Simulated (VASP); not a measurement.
Set up this calculation in VASP 6.6.1, as the native input.

| Property | Result |
| --- | --- |
| Task | single point |
| Functional | r2SCAN |
| Potentials or basis | VASP PAW PBE potentials, release 64 (Hf_pv) |
| Cutoff | 550 eV |
| k mesh | 16 × 16 × 16 |
| Occupations | gaussian, width 0.05 eV |
| Spin | no spin polarisation |
| Dipole correction | no |
| Further INCAR settings | ALGO = Normal; EDIFF = 1e-06; NBANDS = 11 |

The system is Hf.

```
Hf
1.0
    -1.76790    1.76790    1.76790
     1.76790   -1.76790    1.76790
     1.76790    1.76790   -1.76790
Hf
1
Direct
  0.00000 0.00000 0.00000
```

This isn't the form of Hf at room conditions, which is hcp.

These files were run (other wordings do the same):

POSCAR

```
Hf
1.0
   -1.7679019289      1.7679019289      1.7679019289
    1.7679019289     -1.7679019289      1.7679019289
    1.7679019289      1.7679019289     -1.7679019289
Hf
1
Direct
    0.0000000000      0.0000000000      0.0000000000
```

INCAR.step1

```
SYSTEM = Hf
PREC = Accurate ; ENCUT = 550
ISMEAR = 0 ; SIGMA = 0.05
LREAL = .FALSE. ; LASPH = .TRUE.
NELM = 120 ; NBANDS = 11
GGA = PE ; ALGO = Normal
EDIFF = 1E-5 ; LWAVE = .TRUE.
LCHARG = .FALSE. ; GGA_COMPAT = .FALSE.
```

INCAR.step2

```
SYSTEM = Hf
PREC = Accurate ; ENCUT = 550
EDIFF = 1E-6 ; ISMEAR = 0
SIGMA = 0.05 ; LREAL = .FALSE.
LASPH = .TRUE. ; NELM = 120
ALGO = Normal ; ISIF = 2
LWAVE = .FALSE. ; LCHARG = .FALSE.
METAGGA = R2SCAN ; LMIXTAU = .TRUE.
NBANDS = 11 ; ISTART = 1
GGA_COMPAT = .FALSE.
```

KPOINTS

```
regular mesh
0
G
  16 16 16
  0 0 0
```

Potentials or basis: VASP PAW PBE potentials, release 64 (Hf_pv).

The run is started by

```bash
$ cat potpaw_PBE.64/Hf_pv/POTCAR > POTCAR
$ cp INCAR.step1 INCAR
$ mpirun -np 1 vasp_std > vasp.out
$ cp INCAR.step2 INCAR
$ mpirun -np 1 vasp_std > vasp.out
```

It gave:

```yaml
Pressure: -0.3 GPa
Band_gap_on_the_k_mesh: zero (bands 5 and 6 overlap by 2.53 eV)
```

Caveat: the PAW data sets were made with another functional, which shifts forces and pressure a little; spin-orbit coupling is left out, which moves the levels of the heavy elements.

Run time: 2.8 min on 1 thread of Intel Xeon 8481C, with other jobs on the host, peak memory 0.17 GiB.
